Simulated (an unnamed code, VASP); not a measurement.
## One calculation of Si3Ge, two programs

```xyz
4
Lattice="3.9158 0.0000 0.0000 0.0000 3.9158 0.0000 0.0000 0.0000 5.5214" Properties=species:S:1:pos:R:3 pbc="T T T"
Si    1.9579    1.9579    0.0000
Si    0.0000    1.9579    4.1737
Si    1.9579    0.0000    1.3477
Ge    0.0000    0.0000    2.7607
```

Alike in both runs: task relaxation of cell and atoms; functional PBE; k mesh 10 × 10 × 6; occupations gaussian, width 0.02 eV; no spin polarisation.

```csv
,VASP,unnamed code
version,VASP 6.6.1,unnamed code
potentials or method,"VASP PAW PBE potentials, release 64 (Si, Ge_d)","scalar-relativistic, plane waves, PAW"
plane-wave cutoff (eV),600,420
valence electrons in the cell,26,26
```

VASP gave:

| Property | Result |
| --- | --- |
| gap on the k mesh at the Fermi level, each at its own relaxed structure (eV) | 0.38 |
| relaxed volume (Å³/atom) | 21.16 |
| relaxed length of the cell vector where the two differ most in proportion (Å) | 3.911 |

Task: Which values does the unnamed code return?

Result: gap on the k mesh at the Fermi level, each at its own relaxed structure (eV): 0.38; relaxed volume (Å³/atom): 21.17; relaxed length of the cell vector where the two differ most in proportion (Å): 3.912.

Time and hardware:

- unnamed code: 52 s of wall time on 1 thread of an Intel Xeon Platinum 8259CL (Skylake/Cascade Lake), started by `dft run input.yaml --threads 1 --pin off --max-ram 2560MiB --backend cpu --events-out ev --progress --plain --runs-dir out`.

Each time is that of a single run on a shared host, so it is rough. The unnamed code's time covers its whole relaxation, of 4 steps. The unnamed code was a development build. These times show the scale of the cost.
